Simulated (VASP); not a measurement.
# SnO2 (P4_2/mnm) in VASP: single point with PBE+D3(BJ)

Aim: the single point of SnO2 with PBE+D3(BJ).

Everything below comes from runs of VASP 6.6.1. Logs are shortened: lines on timing, memory, paths and dates and some standing lists are left out, and cuts for length are marked.

**1. The cell of the first run**

It takes space group P4_2/mnm (No. 136, tetragonal). The conventional cell has a = 4.765 Å, b = 4.765 Å, c = 3.207 Å, α = 90.00°, β = 90.00°, γ = 90.00°. Within 2.7 Å of Sn (site symmetry mmm) lie 6 O at 2.06 to 2.07 Å. O (site symmetry m2m) has 3 Sn at 2.06 to 2.07 Å and 1 O at 2.61 Å within 2.7 Å.

**2. Single point, PBE+D3(BJ)**

The input, INCAR:

```
SYSTEM = SnO2
PREC = Accurate
ENCUT = 600
EDIFF = 1E-6
ISMEAR = 0
SIGMA = 0.1
LREAL = .False.
LASPH = .True.
NELM = 120
ALGO = Normal
ISIF = 2
LWAVE = .False.
LCHARG = .True.
GGA = PE
IVDW = 12
LELF = .True.
LVHAR = .True.
NBANDS = 35
GGA_COMPAT = .False.
```

The input, KPOINTS:

```
Automatic mesh
0
Gamma
  4 4 6
  0 0 0
```

The input, POSCAR:

```
SnO2
1.0
    4.7648181900      0.0000000000      0.0000000000
    0.0000000000      4.7648181900      0.0000000000
    0.0000000000      0.0000000000      3.2074997400
Sn O
2 4
Direct
    0.5000000000      0.5000000000      0.5000000000
    0.0000000000      0.0000000000      0.0000000000
    0.1940277100      0.8059722800      0.5000000000
    0.8059722800      0.1940277100      0.5000000000
    0.3059723100      0.3059723100      0.0000000000
    0.6940277200      0.6940277200      0.0000000000
```

Potentials or basis: VASP PAW PBE potentials, release 64 (Sn_d, O).

Launch:

```
$ cat potpaw_PBE.64/Sn_d/POTCAR potpaw_PBE.64/O/POTCAR > POTCAR
$ mpirun -np 1 vasp_std > vasp.out
```

OUTCAR:

```text
SYSTEM = SnO2
   PREC = Accurate
   ENCUT = 600
   EDIFF = 1E-6
   ISMEAR = 0
   LREAL = .False.
   LASPH = .True.
   NELM = 120
   ISIF = 2
   GGA = PE
   IVDW = 12
 IVDW          = 12

 ion  position               nearest neighbor table
   1  0.500  0.500  0.500-   3 2.06   4 2.06   5 2.07   5 2.07   6 2.07   6 2.07   2 3.73   2 3.73
                             2 3.73   2 3.73   2 3.73   2 3.73   2 3.73   2 3.73
   2  0.000  0.000  0.000-   6 2.06   5 2.06   3 2.07   4 2.07   3 2.07   4 2.07   1 3.73   1 3.73
                             1 3.73   1 3.73   1 3.73   1 3.73   1 3.73   1 3.73
   3  0.194  0.806  0.500-   1 2.06   2 2.07   2 2.07
   4  0.806  0.194  0.500-   1 2.06   2 2.07   2 2.07
   5  0.306  0.306  0.000-   2 2.06   1 2.07   1 2.07
   6  0.694  0.694  0.000-   2 2.06   1 2.07   1 2.07

  LATTYP: Found a simple tetragonal cell.
 ALAT       =     4.7648181900
 C/A-ratio  =     0.6731630908

  Lattice vectors:

 A1 = (   4.7648181900,   0.0000000000,   0.0000000000)
 A2 = (   0.0000000000,   4.7648181900,   0.0000000000)
 A3 = (   0.0000000000,   0.0000000000,   3.2074997400)

Analysis of symmetry for initial positions (statically):
=====================================================================
 Subroutine PRICEL returns:
 Original cell was already a primitive cell.

 Routine SETGRP: Setting up the symmetry group for a
 simple tetragonal supercell.

 Subroutine GETGRP returns: Found 16 space group operations
 (whereof  8 operations were pure point group operations)
 out of a pool of 16 trial point group operations.

The static configuration has the point symmetry D_2h.
 The point group associated with its full space group is D_4h.

Analysis of symmetry for dynamics (positions and initial velocities):
=====================================================================
 Subroutine PRICEL returns:
 Original cell was already a primitive cell.

 Routine SETGRP: Setting up the symmetry group for a
 simple tetragonal supercell.

 Subroutine GETGRP returns: Found 16 space group operations
 (whereof  8 operations were pure point group operations)
 out of a pool of 16 trial point group operations.

The dynamic configuration has the point symmetry D_2h.
 The point group associated with its full space group is D_4h.

 Subroutine INISYM returns: Found 16 space group operations
 (whereof  8 operations are pure point group operations),
 and found     1 'primitive' translations

----------------------------------------------------------------------------------------

                                     Primitive cell

  volume of cell :      72.8214

  direct lattice vectors                    reciprocal lattice vectors
     4.764818190  0.000000000  0.000000000     0.209871596  0.000000000  0.000000000
     0.000000000  4.764818190  0.000000000     0.000000000  0.209871596  0.000000000
     0.000000000  0.000000000  3.207499740     0.000000000  0.000000000  0.311769316

  length of vectors
     4.764818190  4.764818190  3.207499740     0.209871596  0.209871596  0.311769316

  position of ions in fractional coordinates (direct lattice)
     0.500000000  0.500000000  0.500000000
     0.000000000  0.000000000  0.000000000
     0.194027710  0.805972280  0.500000000
     0.805972280  0.194027710  0.500000000
     0.305972310  0.305972310  0.000000000
     0.694027720  0.694027720  0.000000000

  ion indices of the primitive-cell ions
   primitive index   ion index
                 1           1
                 2           2
                 3           3
                 4           4
                 5           5
                 6           6

----------------------------------------------------------------------------------------

 KPOINTS: Automatic mesh

Automatic generation of k-mesh.
 Grid dimensions read from file:
 generate k-points for:    4    4    6

 Generating k-lattice:

  Cartesian coordinates                     Fractional coordinates (reciprocal lattice)
     0.052467899  0.000000000  0.000000000     0.250000000  0.000000000  0.000000000
     0.000000000  0.052467899  0.000000000     0.000000000  0.250000000  0.000000000
     0.000000000  0.000000000  0.051961553     0.000000000  0.000000000  0.166666667

  Length of vectors
     0.052467899  0.052467899  0.051961553

  Shift w.r.t. Gamma in fractional coordinates (k-lattice)
     0.000000000  0.000000000  0.000000000

 Subroutine IBZKPT returns following result:
 ===========================================

 Found     24 irreducible k-points:

 Following reciprocal coordinates:
            Coordinates               Weight
  0.000000  0.000000  0.000000      1.000000
  0.250000  0.000000  0.000000      4.000000
  0.500000  0.000000  0.000000      2.000000
  0.250000  0.250000  0.000000      4.000000
  0.500000  0.250000  0.000000      4.000000
  0.500000  0.500000  0.000000      1.000000
[... 16 lines left out ...]
  0.500000  0.250000  0.500000      4.000000
  0.500000  0.500000  0.500000      1.000000
   k-points           NKPTS =     24   k-points in BZ     NKDIM =     24   number of bands    NBANDS=     35
   number of dos      NEDOS =    301   number of ions     NIONS =      6
   total plane-waves  NPLWV =  44800
   dimension x,y,z NGX =    40 NGY =   40 NGZ =   28
   dimension x,y,z NGXF=    80 NGYF=   80 NGZF=   56
   ions per type =               2   4
   NGX,Y,Z   is equivalent  to a cutoff of  13.96, 13.96, 14.51 a.u.
   NGXF,Y,Z  is equivalent  to a cutoff of  27.91, 27.91, 29.03 a.u.
 SYSTEM =  SnO2
   PREC   = accura    normal or accurate (medium, high low for compatibility)
   ISTART =      0    job   : 0-new  1-cont  2-samecut
   ICHARG =      2    charge: 1-file 2-atom 10-const
   ISPIN  =      1    spin polarized calculation?
   LNONCOLLINEAR =      F non collinear calculations
   LSORBIT =      F    spin-orbit coupling
   LASPH  =      T    aspherical Exc in radial PAW
   ENCUT  =  600.0 eV  44.10 Ry    6.64 a.u.   9.52  9.52  6.41*2*pi/ulx,y,z
   NELM   =    120;   NELMIN=  2; NELMDL= -5     # of ELM steps
   EDIFF  = 0.1E-05   stopping-criterion for ELM
   LREAL  =      F    real-space projection
   EDIFFG = 0.1E-04   stopping-criterion for IOM
   NSW    =      0    number of steps for IOM
   IBRION =     -1    ionic relax: 0-MD 1-quasi-New 2-CG
   NFREE  =      0    steps in history (QN), initial steepest desc. (CG)
   ISIF   =      2    stress and relaxation
   ISYM   =      2    0-nonsym 1-usesym 2-fastsym
   POTIM  = 0.5000    time-step for ionic-motion
   TEBEG  =    0.0;   TEEND  =   0.0 temperature during run
   PSTRESS=    0.0 pullay stress
   NELECT =      52.0000    total number of electrons
   NUPDOWN=      -1.0000    fix difference up-down
   EMIN   =  10.00;   EMAX   =-10.00  energy-range for DOS
   EFERMI =   0.00;   METHOD = LEGACY
   ISMEAR =     0;   SIGMA  =   0.10  broadening in eV -4-tet -1-fermi 0-gaus
   EFERMI_NEDOS =   21; number of points for ismear=-14 and -15
   IALGO  =     38    algorithm
   IMIX   =      4    mixing-type and parameters
     AMIX     =   0.40;   BMIX     =  1.00
     AMIX_MAG =   1.60;   BMIX_MAG =  1.00
  volume/ion in A,a.u.               =      12.14        81.90
  Fermi-wavevector in a.u.,A,eV,Ry     =   1.463265  2.765169 29.132020  2.141143
  Thomas-Fermi vector in A             =   2.579380
   LORBIT       =      0    0 simple, 1 ext, 2 COOP (PROOUT), +10 PAW based schemes
   GGA     = PE    functional components
   LHFCALC =     F    Hartree Fock is set to
   AEXX    =    0.0000 exact exchange contribution
   IVDW    =    12    specifies the selected vdW correction
   LEPSILON=     F    determine dielectric tensor
   LRPA    =     F    only Hartree local field effects (RPA)
 non-spin polarized calculation
 Gauss-broadening in eV      SIGMA  =   0.10
  energy-cutoff  :      600.00
  volume of cell :       72.82
 maximum number of plane-waves:      2449
 NGX is ok and might be reduce to    40

 number of electron      52.0000006 magnetization

 Free energy of the ion-electron system (eV)
  ---------------------------------------------------
  ext. energy  EPLUGINS =         0.00000000
  ---------------------------------------------------
  free energy    TOTEN  =       -37.25270854 eV

  energy without entropy =      -37.25270854  energy(sigma->0) =      -37.25270854

 E-fermi :   6.4351     XC(G=0): -11.1652

 val. band max:        5.9385914373   @ k =   0.0000   0.0000   0.0000
 cond. band min:       6.9771870275   @ k =   0.0000   0.0000   0.0000
 fundamental gap:      1.0385955902
 Fermi energy:         6.4350841667

 k-point     1 :       0.0000    0.0000    0.0000
  band No.  band energies     occupation
      1     -15.1459      2.00000
      2     -14.3895      2.00000
      3     -14.1606      2.00000
      4     -14.1334      2.00000
      5     -14.1334      2.00000
      6     -14.0686      2.00000
[... 27 lines left out ...]
     34      17.8882      0.00000
     35      18.4457      0.00000

 k-point     2 :       0.2500    0.0000    0.0000
  band No.  band energies     occupation
      1     -15.0535      2.00000
      2     -14.5027      2.00000
      3     -14.1600      2.00000
      4     -14.1299      2.00000
      5     -14.1297      2.00000
      6     -14.1266      2.00000
[... 27 lines left out ...]
     34      17.9964      0.00000
     35      18.4279      0.00000

 k-point     3 :       0.5000    0.0000    0.0000
  band No.  band energies     occupation
      1     -14.8006      2.00000
      2     -14.8006      2.00000
      3     -14.1561      2.00000
      4     -14.1561      2.00000
      5     -14.1260      2.00000
      6     -14.1260      2.00000
[... 27 lines left out ...]
     34      18.3323      0.00000
     35      18.3325      0.00000
[... 723 lines left out ...]
 k-point    23 :       0.5000    0.2500    0.5000
  band No.  band energies     occupation
      1     -15.0035      2.00000
      2     -15.0035      2.00000
      3     -14.2895      2.00000
      4     -14.2895      2.00000
      5     -14.0082      2.00000
      6     -14.0082      2.00000
[... 27 lines left out ...]
     34      17.3314      0.00000
     35      18.6749      0.00000

 k-point    24 :       0.5000    0.5000    0.5000
  band No.  band energies     occupation
      1     -14.9015      2.00000
      2     -14.9015      2.00000
      3     -14.4551      2.00000
      4     -14.4551      2.00000
      5     -14.0040      2.00000
      6     -14.0040      2.00000
[... 27 lines left out ...]
     34      16.9130      0.00000
     35      18.9950      0.00000

------------------------ aborting loop because EDIFF is reached ----------------------------------------

 Edisp (eV)   -1.31523

 E8    (eV) :    -0.5288

  FORCE on cell =-STRESS in cart. coord.  units (eV):
  Direction    XX          YY          ZZ          XY          YZ          ZX
  --------------------------------------------------------------------------------------
  -------------------------------------------------------------------------------------
  Total       1.70918     1.70918     2.38380     0.00000     0.00000     0.00000
  in kB      37.60447    37.60447    52.44705     0.00000     0.00000     0.00000
  external pressure =       42.55 kB  Pullay stress =        0.00 kB

 VOLUME and BASIS-vectors are now :
 -----------------------------------------------------------------------------
  energy-cutoff  :      600.00
  volume of cell :       72.82
      direct lattice vectors                 reciprocal lattice vectors
     4.764818190  0.000000000  0.000000000     0.209871596  0.000000000  0.000000000
     0.000000000  4.764818190  0.000000000     0.000000000  0.209871596  0.000000000
     0.000000000  0.000000000  3.207499740     0.000000000  0.000000000  0.311769316

 POSITION                                       TOTAL-FORCE (eV/Angst)
 -----------------------------------------------------------------------------------
      2.38241      2.38241      1.60375        -0.000000      0.000000      0.000000
      0.00000      0.00000      0.00000        -0.000000      0.000000      0.000000
      0.92451      3.84031      1.60375         0.032142     -0.032142      0.000000
      3.84031      0.92451      1.60375        -0.032142      0.032142      0.000000
      1.45790      1.45790      0.00000        -0.032142     -0.032142      0.000000
      3.30692      3.30692      0.00000         0.032142      0.032142      0.000000
 -----------------------------------------------------------------------------------
    total drift:                               -0.000062     -0.000062     -0.000000

  FREE ENERGIE OF THE ION-ELECTRON SYSTEM (eV)
  ---------------------------------------------------
  free  energy   TOTEN  =       -38.5679350758 eV

  energy  without entropy=      -38.5679350758  energy(sigma->0) =      -38.56793508
```

It took 2.2 min on 1 thread of Intel Xeon 8481C, shared host; peak memory 0.24 GiB.

What came out:

| Quantity | Value |
| --- | --- |
| Free energy | -38.5679 eV |
| Pressure | 4.3 GPa |
| Largest force | 0.045 eV/Å |
| Band gap on the k mesh | 1.04 eV |
| Dispersion energy per atom | -0.219 eV |

Forces in eV/Å, atoms in the order of the input:
```
Sn   0.000  0.000  0.000
Sn   0.000  0.000  0.000
O    0.032 -0.032  0.000
O   -0.032  0.032  0.000
O   -0.032 -0.032  0.000
O    0.032  0.032  0.000
```

Stress tensor (GPa, compression positive):
```
3.76 0.00 0.00
0.00 3.76 0.00
0.00 0.00 5.24
```

Caveat: the cell stands under pressure; spin-orbit coupling is left out, which moves the levels of the heavy elements.
